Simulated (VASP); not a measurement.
## Cd: single point with LDA

The system is Cd.

```xyz
1
Lattice="3.6410 0.0000 0.0000 0.0000 3.6410 0.0000 0.0000 0.0000 3.6410" Properties=species:S:1:pos:R:3 pbc="T T T"
Cd    0.0000    0.0000    0.0000
```

This isn't the form of Cd at room conditions, which is hcp.

```yaml
Program: VASP 6.6.1
Task: single point
Functional: LDA
Potentials_or_basis: VASP PAW LDA potentials, release 64 (Cd)
Cutoff: 520 eV
k_mesh: 8 × 8 × 8
Occupations: gaussian, width 0.05 eV
Spin: no spin polarisation
```

```yaml
Pressure: -3.8 GPa
Band_gap_on_the_k_mesh: zero (bands 6 and 7 overlap by 2.11 eV)
```

Levels at points of the mesh, in eV from the Fermi level:
```tsv
k point	band 2	band 3	band 4	band 5	band 6	band 7	band 8	band 9	band 10	band 11
(0.00, 0.00, 0.00)	-8.32	-7.97	-7.97	-7.97	-4.81	6.64	6.64	6.64	9.10	9.41
(0.50, 0.00, 0.00)	-8.08	-8.07	-8.07	-7.96	-2.67	-0.40	8.43	8.43	11.13	11.68
(0.50, 0.50, 0.00)	-8.19	-8.06	-8.06	-7.87	-0.55	1.42	1.42	4.81	10.23	13.43
(0.50, 0.50, 0.50)	-8.20	-8.20	-7.86	-7.86	1.71	3.14	3.14	3.14	7.13	7.13
```

Wall time 16 s on 1 thread of Intel(R) Xeon(R) Platinum 8259CL CPU @ 2.50GHz (Skylake/Cascade Lake), with other jobs on the host, peak memory 0.14 GiB.

Caveat: the cell stands under tension.
